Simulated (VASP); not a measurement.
GaMo:

```
Ga Mo
1.0
     0.00000    3.38350    3.38350
     3.38350    0.00000    3.38350
     3.38350    3.38350    0.00000
Ga Mo
2 2
Direct
  0.00000 0.00000 0.00000
  0.25000 0.25000 0.25000
  0.75000 0.75000 0.75000
  0.50000 0.50000 0.50000
```

The cell was generated, and may not be a known phase.

* Program: VASP 6.6.1
* Task: relaxation of cell and atoms
* Functional: PBE
* Potentials or basis: VASP PAW PBE potentials, release 64 (Ga_d, Mo_sv)
* Cutoff: 600 eV
* k mesh: 5 × 5 × 5
* Occupations: gaussian, width 0.2 eV
* Spin: no spin polarisation

At the start: pressure -22.2 GPa; volume 19.37 Å³/atom.

How do energy, volume and symmetry change on relaxing?

Over 4 steps the energy falls by 343.9 meV/atom and the volume is 15.44 Å³/atom (-20.3 %); space group Fd-3m (No. 227, to 0.1 Å) before and after.

The path:
```csv
step,energy change (eV),largest force (eV/Å),pressure (GPa),volume (Å³)
1,0.0000,0.0000,-22.25,77.47
2,-0.0012,0.0000,49.89,51.06
3,-1.3738,0.0000,-1.29,62.11
4,-1.3756,0.0000,-0.31,61.76
```

Final structure:
```
Ga Mo
1.0
     0.00000    3.13726    3.13726
     3.13726    0.00000    3.13726
     3.13726    3.13726    0.00000
Ga Mo
2 2
Cartesian
  6.2745 6.2745 6.2745
  1.5686 1.5686 1.5686
  4.7059 4.7059 4.7059
  3.1373 3.1373 3.1373
```

Caveat: the volume moved by over 15 % at a fixed basis, so the end points are rough.

Run time: the PBE cell relaxation behind this (4 atoms in its input) took 95 s on one MPI rank of Intel Xeon Platinum 8488C (Sapphire Rapids). The command was `mpirun -np 1 vasp_std > vasp.out`. The host was shared, so the time is rough.
